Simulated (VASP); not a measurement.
## Al26N27 (a cell with a defect): electric field gradients with PBE

The system is Al26N27 (a cell with a defect).

```
Al N
1.0
     0.00000    5.90700    5.90700
     5.90700    0.00000    5.90700
     5.90700    5.90700    0.00000
Al N
26 27
Direct
  0.00000 0.00000 0.33333
  0.00000 0.00000 0.66667
  0.00000 0.33333 0.00000
  0.00000 0.33333 0.33333
  0.00000 0.33333 0.66667
  0.00000 0.66667 0.00000
  0.00000 0.66667 0.33333
  0.00000 0.66667 0.66667
  0.33333 0.00000 0.00000
  0.33333 0.00000 0.33333
  0.33333 0.00000 0.66667
  0.33333 0.33333 0.00000
  0.33333 0.33333 0.33333
  0.33333 0.33333 0.66667
  0.33333 0.66667 0.00000
  0.33333 0.66667 0.33333
  0.33333 0.66667 0.66667
  0.66667 0.00000 0.00000
  0.66667 0.00000 0.33333
  0.66667 0.00000 0.66667
  0.66667 0.33333 0.00000
  0.66667 0.33333 0.33333
  0.66667 0.33333 0.66667
  0.66667 0.66667 0.00000
  0.66667 0.66667 0.33333
  0.66667 0.66667 0.66667
  0.16667 0.16667 0.16667
  0.16667 0.16667 0.50000
  0.16667 0.16667 0.83333
  0.16667 0.50000 0.16667
  0.16667 0.50000 0.50000
  0.16667 0.50000 0.83333
  0.16667 0.83333 0.16667
  0.16667 0.83333 0.50000
  0.16667 0.83333 0.83333
  0.50000 0.16667 0.16667
  0.50000 0.16667 0.50000
  0.50000 0.16667 0.83333
  0.50000 0.50000 0.16667
  0.50000 0.50000 0.50000
  0.50000 0.50000 0.83333
  0.50000 0.83333 0.16667
  0.50000 0.83333 0.50000
  0.50000 0.83333 0.83333
  0.83333 0.16667 0.16667
  0.83333 0.16667 0.50000
  0.83333 0.16667 0.83333
  0.83333 0.50000 0.16667
  0.83333 0.50000 0.50000
  0.83333 0.50000 0.83333
  0.83333 0.83333 0.16667
  0.83333 0.83333 0.50000
  0.83333 0.83333 0.83333
```

| Quantity | Value |
| --- | --- |
| Program | VASP 6.6.1 |
| Task | electric field gradients |
| Functional | PBE |
| Potentials or basis | VASP PAW PBE potentials, release 64 (Al, N) |
| Cutoff | 520 eV |
| k mesh | 3 × 3 × 3 |
| Occupations | fermi-dirac, width 0.01 eV |
| Spin | collinear spin |
| Dipole correction | no |
| Charge | -1 |
| Further INCAR settings | LREAL = Auto; ALGO = Normal; EDIFF = 1e-08; NBANDS = 142; NELECT = 214.0 |

```
Largest force                                         : 1.983 eV/Å
Net moment                                            : 2.00 μB per cell
Site moments                                          : Al -0.00, +0.01 (each value once); N +0.01, +0.18, +0.03, +0.00 (each value once) μB
Largest electric field gradient by atom               : Al +3.4, -0.1, -8.2 (each value once); N -4.9, +14.1, +0.4, -0.0 (each value once) V/Å²
Valence electrons inside the program's atomic spheres : Al 0.78, 0.80 (each value once); N 3.95, 3.86, 3.96 (each value once)
```

Forces on the atoms (eV/Å):
```
Al  -1.402 -1.402  0.000
Al   1.402  1.402  0.000
Al  -1.402  0.000 -1.402
Al  -0.116  0.116  0.116
Al   0.000  1.402 -1.402
Al   1.402  0.000  1.402
Al   0.000 -1.402  1.402
Al   0.116 -0.116 -0.116
Al   0.000 -1.402 -1.402
Al   0.116 -0.116  0.116
Al   1.402  0.000 -1.402
Al   0.116  0.116 -0.116
Al  -0.116 -0.116 -0.116
Al   0.000  0.000 -0.468
Al   1.402 -1.402  0.000
Al   0.000 -0.468  0.000
Al   0.468  0.000  0.000
Al   0.000  1.402  1.402
Al  -1.402  0.000  1.402
Al  -0.116  0.116 -0.116
Al  -1.402  1.402  0.000
Al  -0.468  0.000  0.000
Al   0.000  0.468  0.000
Al  -0.116 -0.116  0.116
Al   0.000  0.000  0.468
Al   0.116  0.116  0.116
N    0.294  0.294  0.294
N   -0.294 -0.294  0.294
N    0.000  0.000  1.664
N   -0.294  0.294 -0.294
N    0.000  0.042  0.042
N   -0.042  0.000  0.042
N    0.000  1.664  0.000
N   -0.042  0.042  0.000
N   -1.664  0.000  0.000
N    0.294 -0.294 -0.294
N    0.042  0.000  0.042
N    0.000 -0.042  0.042
N    0.042  0.042  0.000
N    0.000  0.000  0.000
N   -0.042 -0.042  0.000
N    0.000  0.042 -0.042
N   -0.042  0.000 -0.042
N   -0.294  0.294  0.294
N    1.664  0.000  0.000
N    0.042 -0.042  0.000
N    0.000 -1.664  0.000
N    0.042  0.000 -0.042
N    0.000 -0.042 -0.042
N    0.294 -0.294  0.294
N    0.000  0.000 -1.664
N    0.294  0.294 -0.294
N   -0.294 -0.294 -0.294
```

Levels at points of the mesh, in eV from the Fermi level:
Spin up:
| k point | band 105 | band 106 | band 107 | band 108 | band 109 | band 110 | band 111 | band 112 |
| --- | --- | --- | --- | --- | --- | --- | --- | --- |
| (0.00, 0.00, 0.00) | -0.28 | -0.04 | -0.04 | -0.04 | 5.77 | 5.77 | 5.81 | 6.02 |
Spin down:
| k point | band 104 | band 105 | band 106 | band 107 | band 108 | band 109 | band 110 | band 111 |
| --- | --- | --- | --- | --- | --- | --- | --- | --- |
| (0.00, 0.00, 0.00) | 0.22 | 0.22 | 0.23 | 0.23 | 0.23 | 5.76 | 5.76 | 5.80 |

Electric field gradients, principal values (V/Å²):
| atom | least | middle | greatest (by size) |
| --- | --- | --- | --- |
| 1 Al | -1.238 | -2.164 | 3.403 |
| 2 Al | -1.238 | -2.164 | 3.403 |
| 3 Al | -1.238 | -2.164 | 3.403 |
| 4 Al | 0.061 | 0.061 | -0.122 |
| 5 Al | -1.238 | -2.164 | 3.403 |
| 6 Al | -1.238 | -2.164 | 3.403 |
| 7 Al | -1.238 | -2.164 | 3.403 |
| 8 Al | 0.061 | 0.061 | -0.122 |
| 9 Al | -1.238 | -2.164 | 3.403 |
| 10 Al | 0.061 | 0.061 | -0.122 |
| 11 Al | -1.238 | -2.164 | 3.403 |
| 12 Al | 0.061 | 0.061 | -0.122 |
| 13 Al | 0.061 | 0.061 | -0.122 |
| 14 Al | 4.094 | 4.094 | -8.188 |
| 15 Al | -1.238 | -2.164 | 3.403 |
| 16 Al | 4.094 | 4.094 | -8.188 |
| 17 Al | 4.094 | 4.094 | -8.188 |
| 18 Al | -1.238 | -2.164 | 3.403 |
| 19 Al | -1.238 | -2.164 | 3.403 |
| 20 Al | 0.061 | 0.061 | -0.122 |
| 21 Al | -1.238 | -2.164 | 3.403 |
| 22 Al | 4.094 | 4.094 | -8.188 |
| 23 Al | 4.094 | 4.094 | -8.188 |
| 24 Al | 0.061 | 0.061 | -0.122 |
| 25 Al | 4.094 | 4.094 | -8.188 |
| 26 Al | 0.061 | 0.061 | -0.122 |
| 27 N | 2.443 | 2.443 | -4.886 |
| 28 N | 2.443 | 2.444 | -4.887 |
| 29 N | -7.056 | -7.056 | 14.112 |
| 30 N | 2.443 | 2.444 | -4.887 |
| 31 N | -0.167 | -0.248 | 0.416 |
| 32 N | -0.168 | -0.248 | 0.416 |
| 33 N | -7.056 | -7.056 | 14.112 |
| 34 N | -0.168 | -0.248 | 0.416 |
| 35 N | -7.055 | -7.055 | 14.110 |
| 36 N | 2.443 | 2.444 | -4.887 |
| 37 N | -0.167 | -0.248 | 0.415 |
| 38 N | -0.168 | -0.248 | 0.416 |
| 39 N | -0.167 | -0.248 | 0.415 |
| 40 N | -0.001 | -0.001 | 0.001 |
| 41 N | -0.167 | -0.248 | 0.415 |
| 42 N | -0.168 | -0.248 | 0.416 |
| 43 N | -0.167 | -0.248 | 0.415 |
| 44 N | 2.443 | 2.444 | -4.887 |
| 45 N | -7.055 | -7.055 | 14.110 |
| 46 N | -0.168 | -0.248 | 0.416 |
| 47 N | -7.055 | -7.056 | 14.111 |
| 48 N | -0.168 | -0.248 | 0.416 |
| 49 N | -0.167 | -0.248 | 0.415 |
| 50 N | 2.443 | 2.444 | -4.887 |
| 51 N | -7.055 | -7.056 | 14.111 |
| 52 N | 2.443 | 2.444 | -4.887 |
| 53 N | 2.443 | 2.443 | -4.886 |

Wall time 120 s on 1 × NVIDIA H100 80GB with 1 thread of Intel Xeon 8481C, on a shared host, peak memory 1.7 GiB.

Caveat: the cell carries a net charge on a neutralising background, which shifts energy and pressure; the cell is charged against a uniform background, so pressure and absolute levels hang on convention; without QUAD_EFG the Cq values of the log hold for a quadrupole moment of 1 mb, not for the nuclei.
